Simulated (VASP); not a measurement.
Set up this calculation in VASP 6.6.1, as the native input.

```
Task                            : G0W0 quasiparticle levels
Functional                      : PBE
Potentials or basis             : VASP PAW PBE potentials, release 64 (P_GW, Sb_d_GW, B_GW)
Cutoff                          : 500 eV
k mesh                          : 4 × 4 × 4
Occupations                     : gaussian, width 0.01 eV
Spin                            : no spin polarisation
Dipole correction               : no
GW scheme                       : G0W0
GW iterations                   : 1
Cutoff of the response function : 140
Frequency points                : 96
Empty bands                     : 222
Further INCAR settings          : ALGO = EVGW0; EDIFF = 1e-08; NBANDS = 235
```

Crystal: B2SbP.

```xyz
4
Lattice="1.7341 1.0012 5.6871 -1.7341 1.0012 5.6871 0.0000 -2.0023 5.6871" Properties=species:S:1:pos:R:3 pbc="T T T"
P     0.0000    0.0000    0.0379
Sb    0.0000    0.0000    8.5155
B     0.0000    0.0000   10.8026
B     0.0000    0.0000    1.9705
```

These files were run (other wordings do the same):

POSCAR

```
B2SbP
1.0
    1.7340726544      1.0011673138      5.6870624058
   -1.7340726544      1.0011673138      5.6870624058
    0.0000000000     -2.0023346276      5.6870624058
P Sb B
1 1 2
Direct
    0.0022211912      0.0022211912      0.0022211912
    0.4991154555      0.4991154555      0.4991154555
    0.6331683192      0.6331683192      0.6331683192
    0.1154950342      0.1154950342      0.1154950342
```

INCAR.step1

```
SYSTEM = B2SbP
ALGO = Normal ; EDIFF = 1E-8
ENCUT = 500 ; GGA = PE
ISMEAR = 0 ; LASPH = .True.
LCHARG = .False. ; LREAL = .False.
LWAVE = .True. ; NELM = 80
PREC = Accurate ; SIGMA = 0.01
```

INCAR.step2

```
SYSTEM = B2SbP
ALGO = Exact ; EDIFF = 1E-8
ENCUT = 500 ; GGA = PE
ISMEAR = 0 ; ISTART = 1
LASPH = .True. ; LCHARG = .False.
LOPTICS = .True. ; LREAL = .False.
LWAVE = .True. ; NBANDS = 235
NELM = 1 ; PREC = Accurate
SIGMA = 0.01
```

INCAR.step3

```
SYSTEM = B2SbP
ALGO = EVGW0 ; EDIFF = 1E-8
ENCUT = 500 ; ENCUTGW = 140.0
GGA = PE ; ISMEAR = 0
ISTART = 1 ; LASPH = .True.
LCHARG = .False. ; LREAL = .False.
LWAVE = .False. ; NBANDS = 235
NBANDSGW = 21 ; NELMGW = 1
NOMEGA = 96 ; OMEGAMAX = 20
PREC = Accurate ; PRECFOCK = Fast
SIGMA = 0.01
```

KPOINTS

```
k-points
0
Gamma
  4 4 4
  0 0 0
```

Potentials or basis: VASP PAW PBE potentials, release 64 (P_GW, Sb_d_GW, B_GW).

The run is started by

```console
$ cat potpaw_PBE.64/P_GW/POTCAR potpaw_PBE.64/Sb_d_GW/POTCAR potpaw_PBE.64/B_GW/POTCAR > POTCAR
$ cp INCAR.step1 INCAR
$ mpirun -np 1 vasp_std > vasp.out
$ cp INCAR.step2 INCAR
$ mpirun -np 1 vasp_std > vasp.out
$ cp INCAR.step3 INCAR
$ mpirun -np 1 vasp_std > vasp.out
```

Results of the run:

```
Quasiparticle gap                                   : 0.91 eV
Least direct quasiparticle gap                      : 2.15 eV
Band gap of the starting levels on the mesh         : 0.47 eV
Least direct gap of the starting levels on the mesh : 1.53 eV
```

Caveat: the k points lie up to 0.53 Å⁻¹ apart; bands, screening cutoff and mesh are small and nothing is extrapolated, so the quasiparticle values aren't converged; spin-orbit coupling is left out, which moves the levels of the heavy elements.

It took 25 min on 1 thread of AMD EPYC 9R45 96-Core Processor (Zen 5), on a shared host, peak memory 0.86 GiB.
